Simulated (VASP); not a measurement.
# HfMo (Cmmm) in VASP: notebook, part 2 of 2

VASP 6.6.1.

## (3) Single point, PBE

This run uses another cell than the first one, of 16.56 Å³/atom.

File INCAR:

```
  PREC = Accurate
  ENCUT = 520
  EDIFF = 1E-6
  ISMEAR = -1
  SIGMA = 0.05
  LREAL = False
  LASPH = True
  NELM = 100
  ALGO = Fast
  ISIF = 2
  LWAVE = False
  LCHARG = False
  GGA = PE
  NBANDS = 19
```

File KPOINTS:

```
Automatic mesh
0
Gamma
  10 10 6
```

File POSCAR:

```
HfMo
1.0
    1.6119409075     -2.3630781307      0.0000000000
    1.6119409075      2.3630781307      0.0000000000
    0.0000000000      0.0000000000      4.3482284652
Hf Mo
1 1
Direct
    0.0000000000      0.0000000000      0.0000000000
    0.5000000000      0.5000000000      0.5000000000
```

Potentials or basis: VASP PAW PBE potentials, release 64 (Hf_pv, Mo_sv).

The run is started by

```bash
$ cat potpaw_PBE.64/Hf_pv/POTCAR potpaw_PBE.64/Mo_sv/POTCAR > POTCAR
$ mpirun -np 1 vasp_std > vasp.out
```

OUTCAR:

```text
PREC = Accurate
   ENCUT = 520
   EDIFF = 1E-6
   ISMEAR = -1
   LREAL = False
   LASPH = True
   NELM = 100
   ISIF = 2
   GGA = PE

 ion  position               nearest neighbor table
   1  0.000  0.000  0.000-   2 2.71   2 2.71   2 2.71   2 2.71   2 3.21   2 3.21   2 3.21   2 3.21

   2  0.500  0.500  0.500-   1 2.71   1 2.71   1 2.71   1 2.71   1 3.21   1 3.21   1 3.21   1 3.21

  LATTYP: Found a base centered orthorhombic cell.
 ALAT       =     3.2238818150
 B/A-ratio  =     1.4659831013
 C/A-ratio  =     1.3487555421

  Lattice vectors:

 A1 = (   1.6119409075,  -2.3630781307,   0.0000000000)
 A2 = (   1.6119409075,   2.3630781307,   0.0000000000)
 A3 = (   0.0000000000,   0.0000000000,   4.3482284652)

Analysis of symmetry for initial positions (statically):
=====================================================================
 Subroutine PRICEL returns:
 Original cell was already a primitive cell.

 Routine SETGRP: Setting up the symmetry group for a
 base centered orthorhombic supercell.

 Subroutine GETGRP returns: Found  8 space group operations
 (whereof  8 operations were pure point group operations)
 out of a pool of  8 trial point group operations.

The static configuration has the point symmetry D_2h.

Analysis of symmetry for dynamics (positions and initial velocities):
=====================================================================
 Subroutine PRICEL returns:
 Original cell was already a primitive cell.

 Routine SETGRP: Setting up the symmetry group for a
 base centered orthorhombic supercell.

 Subroutine GETGRP returns: Found  8 space group operations
 (whereof  8 operations were pure point group operations)
 out of a pool of  8 trial point group operations.

The dynamic configuration has the point symmetry D_2h.

 Subroutine INISYM returns: Found  8 space group operations
[... 112 lines left out ...]
   ISMEAR =    -1;   SIGMA  =   0.05  broadening in eV -4-tet -1-fermi 0-gaus
   EFERMI_NEDOS =   21; number of points for ismear=-14 and -15
   IALGO  =     68    algorithm
   IMIX   =      4    mixing-type and parameters
     AMIX     =   0.40;   BMIX     =  1.00
     AMIX_MAG =   1.60;   BMIX_MAG =  1.00
  volume/ion in A,a.u.               =      16.56       111.77
  Fermi-wavevector in a.u.,A,eV,Ry     =   1.470355  2.778567 29.415012  2.161942
  Thomas-Fermi vector in A             =   2.585621
   LORBIT       =      0    0 simple, 1 ext, 2 COOP (PROOUT), +10 PAW based schemes
   GGA     = PE    functional components
   LHFCALC =     F    Hartree Fock is set to
   AEXX    =    0.0000 exact exchange contribution
   IVDW    =     0    specifies the selected vdW correction
   LEPSILON=     F    determine dielectric tensor
   LRPA    =     F    only Hartree local field effects (RPA)
 non-spin polarized calculation
 RMM-DIIS sequential band-by-band and
  energy-cutoff  :      520.00
  volume of cell :       33.13
 maximum number of plane-waves:       904
 NGX is ok and might be reduce to    24

 number of electron      24.0000003 magnetization

 Free energy of the ion-electron system (eV)
  ---------------------------------------------------
  ext. energy  EPLUGINS =         0.00000000
  ---------------------------------------------------
  free energy    TOTEN  =       -20.49967905 eV

  energy without entropy =      -20.48637911  energy(sigma->0) =      -20.49302908

 E-fermi :   8.9828     XC(G=0): -12.8779

 val. band max:        8.9765333524   @ k =  -0.3000   0.2000   0.0000
 cond. band min:       9.0075751964   @ k =   0.5000   0.0000   0.0000
 fundamental gap:      0.0310418440
 Fermi energy:         8.9828051556

 k-point     1 :       0.0000    0.0000    0.0000
  band No.  band energies     occupation
      1     -51.2460      2.00000
      2     -25.5583      2.00000
      3     -25.0755      2.00000
      4     -24.9319      2.00000
      5     -20.5121      2.00000
      6     -20.2001      2.00000
[... 505 lines left out ...]
      6     -20.8224      2.00000
[... 11 lines left out ...]
     18      15.9105      0.00000
     19      18.8614      0.00000

 [... further k-points ...]

------------------------ aborting loop because EDIFF is reached ----------------------------------------

  FORCE on cell =-STRESS in cart. coord.  units (eV):
  Direction    XX          YY          ZZ          XY          YZ          ZX
  --------------------------------------------------------------------------------------
  -------------------------------------------------------------------------------------
  Total        4.0958195      4.1126224      3.9979008      0.0000000      0.0000000      0.0000000
  in kB      198.0987992    198.9114881    193.3628534      0.0000000      0.0000000      0.0000000
  external PRESSURE =     196.7910469 kB  Pullay stress =       0.0000000 kB

 VOLUME and BASIS-vectors are now :
 -----------------------------------------------------------------------------
  energy-cutoff  :      520.00
  volume of cell :       33.13
      direct lattice vectors                 reciprocal lattice vectors
     1.611940907 -2.363078131  0.000000000     0.310185068 -0.211588434  0.000000000
     1.611940907  2.363078131  0.000000000     0.310185068  0.211588434  0.000000000
     0.000000000  0.000000000  4.348228465     0.000000000  0.000000000  0.229978716

 POSITION                                       TOTAL-FORCE (eV/Angst)
 -----------------------------------------------------------------------------------
      0.00000      0.00000      0.00000         0.000000      0.000000      0.000000
      1.61194      0.00000      2.17411         0.000000      0.000000      0.000000
 -----------------------------------------------------------------------------------
    total drift:                                0.000000      0.000000     -0.000000

  FREE ENERGIE OF THE ION-ELECTRON SYSTEM (eV)
  ---------------------------------------------------
  free  energy   TOTEN  =       -20.4996790483 eV

  energy  without entropy=      -20.4863791120  energy(sigma->0) =      -20.49302908
```

OSZICAR:

```text
N       E                     dE             d eps       ncg     rms          rms(c)
DAV:   1     0.172508834187E+03    0.17251E+03   -0.14531E+04  4712   0.128E+03
DAV:   2    -0.171652419991E+02   -0.18967E+03   -0.18603E+03  5530   0.364E+02
DAV:   3    -0.212720474129E+02   -0.41068E+01   -0.40480E+01  5436   0.474E+01
DAV:   4    -0.213030616859E+02   -0.31014E-01   -0.30912E-01  5225   0.405E+00
DAV:   5    -0.213032863289E+02   -0.22464E-03   -0.22464E-03  5268   0.347E-01    0.620E+01
RMM:   6    -0.207572780748E+02    0.54601E+00   -0.15001E+00  4817   0.836E+00    0.308E+01
RMM:   7    -0.211541903353E+02   -0.39691E+00   -0.12165E+00  5402   0.572E+00    0.210E+01
RMM:   8    -0.205052150079E+02    0.64898E+00   -0.64406E-01  4843   0.532E+00    0.251E+00
RMM:   9    -0.205011733937E+02    0.40416E-02   -0.35917E-02  5298   0.136E+00    0.116E+00
RMM:  10    -0.204996178694E+02    0.15555E-02   -0.83082E-03  5206   0.646E-01    0.168E-01
RMM:  11    -0.204997023002E+02   -0.84431E-04   -0.11560E-03  5604   0.222E-01    0.184E-01
RMM:  12    -0.204996752720E+02    0.27028E-04   -0.17172E-04  5485   0.994E-02    0.370E-02
RMM:  13    -0.204996784223E+02   -0.31503E-05   -0.42088E-05  5824   0.415E-02    0.139E-02
RMM:  14    -0.204996790483E+02   -0.62600E-06   -0.43544E-06  4589   0.125E-02
   1 F= -.20499679E+02 E0= -.20493029E+02  d E =-.132999E-01
```

It took 1.9 min on 1 thread of AMD EPYC 7R13, shared host; peak memory 0.21 GiB.

What came out:

```yaml
Free_energy: -20.4997 eV
Pressure: 19.7 GPa
Band_gap_on_the_k_mesh: zero (bands 12 and 13 overlap by 3.17 eV)
```

Caveat: the cell stands under pressure; spin-orbit coupling is left out, which moves the levels of the heavy elements.

## (4) Single point, PBE

This run uses another cell than the first one, of 17.36 Å³/atom.

File INCAR:

```
ALGO = Normal
EDIFF = 1E-7
ENCUT = 520
GGA = PE
ISIF = 2
ISMEAR = -1
LASPH = True
LCHARG = True
LELF = True
LREAL = False
LVHAR = True
LWAVE = False
NBANDS = 19
NELM = 80
PREC = Accurate
SIGMA = 0.05
```

File KPOINTS:

```
k-points
0
Gamma
  10 10 6
```

File POSCAR:

```
HfMo
1.0
    1.6435381234     -2.4018353987      0.0000000000
    1.6435381234      2.4018353987      0.0000000000
    0.0000000000      0.0000000000      4.3987650888
Hf Mo
1 1
Direct
    0.0000000000      0.0000000000      0.0000000000
    0.5000000000      0.5000000000      0.5000000000
```

The run is started by

```bash
$ cat potpaw_PBE.64/Hf_pv/POTCAR potpaw_PBE.64/Mo_sv/POTCAR > POTCAR
$ mpirun -np 1 vasp_std > vasp.out
```

It took 1.9 min on 1 thread of AMD EPYC 7R13, shared host; peak memory 0.22 GiB.

The run converged. Its results:

```yaml
Free_energy: -20.6454 eV
Pressure: 9.7 GPa
Band_gap_on_the_k_mesh: zero (bands 12 and 13 overlap by 2.85 eV)
```

Stress tensor (GPa, compression positive):
```
9.75 0.00 0.00
0.00 9.89 0.00
0.00 0.00 9.36
```

Levels at points of the mesh, in eV from the Fermi level:
```csv
k point,band 8,band 9,band 10,band 11,band 12,band 13,band 14,band 15,band 16,band 17
"(0.00, 0.00, 0.00)",-7.08,-4.18,-1.86,-0.43,0.12,1.42,2.04,2.72,2.90,4.91
"(0.50, 0.00, 0.00)",-2.95,-2.79,-1.62,-0.99,-0.59,0.02,1.47,2.72,4.56,5.98
"(0.50, 0.50, 0.00)",-4.22,-4.06,-3.94,-2.09,1.46,3.87,3.91,5.13,6.31,7.47
"(0.00, 0.00, 0.50)",-5.14,-4.22,-1.28,-0.44,0.41,1.21,1.23,1.33,1.82,3.92
"(0.50, 0.00, 0.50)",-4.34,-4.01,-2.01,-1.51,1.95,2.22,2.46,2.65,4.95,5.98
"(0.50, 0.50, 0.50)",-2.92,-2.54,-2.35,-1.67,0.01,0.77,2.07,3.01,3.93,7.89
```

Caveat: the cell stands under pressure; spin-orbit coupling is left out, which moves the levels of the heavy elements.

## (5) Single point, PBE

This run uses another cell than the first one, of 17.84 Å³/atom.

File INCAR:

```
PREC = Accurate
ENCUT = 520
EDIFF = 1E-6
ISMEAR = -1
SIGMA = 0.05
LREAL = False
LASPH = True
NELM = 80
ALGO = Fast
ISIF = 2
LWAVE = False
LCHARG = True
GGA = PE
LELF = True
LVHAR = True
NBANDS = 19
```

File KPOINTS:

```
regular mesh
0
Gamma
  10 10 6
```

File POSCAR:

```
HfMo
1.0
    1.6621254494     -2.4247552936      0.0000000000
    1.6621254494      2.4247552936      0.0000000000
    0.0000000000      0.0000000000      4.4272432539
Hf Mo
1 1
Direct
    0.0000000000      0.0000000000      0.0000000000
    0.5000000000      0.5000000000      0.5000000000
```

The run is started by

```bash
$ cat potpaw_PBE.64/Hf_pv/POTCAR potpaw_PBE.64/Mo_sv/POTCAR > POTCAR
$ mpirun -np 1 vasp_std > vasp.out
```

Run time: 2.3 min. Hardware: 1 thread of AMD EPYC 7R13, shared host; peak memory 0.22 GiB.

It converged, with:

- Free energy: -20.6884 eV
- Pressure: 4.7 GPa
- Band gap on the k mesh: zero (bands 12 and 13 overlap by 2.68 eV)

Stress tensor (GPa, compression positive):
```
4.77 0.00 0.00
0.00 4.90 0.00
0.00 0.00 4.41
```

Levels at points of the mesh, in eV from the Fermi level:
| k point | band 8 | band 9 | band 10 | band 11 | band 12 | band 13 | band 14 | band 15 | band 16 | band 17 |
| --- | --- | --- | --- | --- | --- | --- | --- | --- | --- | --- |
| (0.00, 0.00, 0.00) | -7.00 | -4.05 | -1.79 | -0.42 | 0.15 | 1.42 | 1.98 | 2.68 | 2.80 | 4.84 |
| (0.50, 0.00, 0.00) | -2.86 | -2.73 | -1.56 | -1.00 | -0.53 | 0.02 | 1.43 | 2.60 | 4.47 | 5.75 |
| (0.50, 0.50, 0.00) | -4.11 | -3.90 | -3.77 | -2.02 | 1.34 | 3.72 | 3.84 | 5.02 | 6.10 | 7.28 |
| (0.00, 0.00, 0.50) | -5.09 | -4.17 | -1.22 | -0.42 | 0.43 | 1.20 | 1.24 | 1.28 | 1.77 | 3.86 |
| (0.50, 0.00, 0.50) | -4.22 | -3.88 | -1.91 | -1.42 | 1.84 | 2.06 | 2.35 | 2.58 | 4.80 | 5.80 |
| (0.50, 0.50, 0.50) | -2.81 | -2.42 | -2.27 | -1.60 | 0.00 | 0.76 | 2.02 | 2.96 | 3.77 | 7.63 |

Caveat: the cell stands under pressure; spin-orbit coupling is left out, which moves the levels of the heavy elements.

## (6) Single point, PBE

This run uses another cell than the first one, of 18.16 Å³/atom.

File INCAR:

```
PREC = Accurate ; ENCUT = 520
EDIFF = 1E-7 ; ISMEAR = -1
SIGMA = 0.05 ; LREAL = F
LASPH = T ; NELM = 80
ALGO = Normal ; ISIF = 2
LWAVE = F ; LCHARG = F
GGA = PE ; NBANDS = 19
```

KPOINTS is that of step 5.

File POSCAR:

```
HfMo
1.0
    1.6734085897     -2.4403273548      0.0000000000
    1.6734085897      2.4403273548      0.0000000000
    0.0000000000      0.0000000000      4.4469199977
Hf Mo
1 1
Direct
    0.0000000000      0.0000000000      0.0000000000
    0.5000000000      0.5000000000      0.5000000000
```

Potentials or basis: VASP PAW PBE potentials, release 64 (Hf_pv, Mo_sv).

The run is started by

```bash
$ cat potpaw_PBE.64/Hf_pv/POTCAR potpaw_PBE.64/Mo_sv/POTCAR > POTCAR
$ mpirun -np 1 vasp_std > vasp.out
```

Wall time 1.7 min (1 thread of AMD EPYC 7R13, shared host); peak memory 0.22 GiB.

The run converged. Its results:

| Item | Value |
| --- | --- |
| Free energy | -20.7013 eV |
| Pressure | 1.7 GPa |
| Band gap on the k mesh | zero (bands 12 and 13 overlap by 2.59 eV) |

Stress tensor (GPa, compression positive):
```
1.80 0.00 0.00
0.00 1.86 0.00
0.00 0.00 1.40
```

Levels at points of the mesh, in eV from the Fermi level:
```tsv
k point	band 8	band 9	band 10	band 11	band 12	band 13	band 14	band 15	band 16	band 17
(0.00, 0.00, 0.00)	-6.95	-3.96	-1.74	-0.42	0.16	1.43	1.94	2.64	2.73	4.79
(0.50, 0.00, 0.00)	-2.81	-2.70	-1.52	-1.01	-0.49	0.03	1.40	2.53	4.41	5.60
(0.50, 0.50, 0.00)	-4.04	-3.79	-3.66	-1.98	1.26	3.62	3.79	4.94	5.97	7.16
(0.00, 0.00, 0.50)	-5.06	-4.13	-1.18	-0.40	0.46	1.18	1.24	1.26	1.74	3.82
(0.50, 0.00, 0.50)	-4.14	-3.80	-1.85	-1.37	1.77	1.96	2.29	2.54	4.71	5.69
(0.50, 0.50, 0.50)	-2.73	-2.35	-2.23	-1.56	0.00	0.75	2.00	2.92	3.68	7.46
```

Caveat: spin-orbit coupling is left out, which moves the levels of the heavy elements.

## (7) Summary

| cell | gap on the mesh (eV) | pressure (GPa) |
| --- | --- | --- |
| a = 2.820, b = 2.820, c = 4.303 Å, angles 90.0, 90.0, 111.5°, 2 atoms | none | 29.7 |
| a = 2.861, b = 2.861, c = 4.348 Å, angles 90.0, 90.0, 111.4°, 2 atoms | none | 19.7 |
| a = 2.910, b = 2.910, c = 4.399 Å, angles 90.0, 90.0, 111.2°, 2 atoms | none | 9.7 |
| a = 2.940, b = 2.940, c = 4.427 Å, angles 90.0, 90.0, 111.1°, 2 atoms | none | 4.7 |
| a = 2.959, b = 2.959, c = 4.447 Å, angles 90.0, 90.0, 111.1°, 2 atoms | none | 1.7 |

Alike in all rows: task single point; level PBE; potentials or basis VASP PAW PBE potentials, release 64 (Hf_pv, Mo_sv); no spin polarisation; k mesh 10 × 10 × 6; cutoff (eV) 520; smearing fermi-dirac 0.05 eV.

Caveats: spin-orbit coupling is left out, which moves the levels of the heavy elements; the cell stands under pressure (at least some runs).

Total energies depend on the potentials used, so only differences within one code and one set of settings carry meaning.

The gap in the log of VASP goes by the Fermi energy; the results here count the filled bands.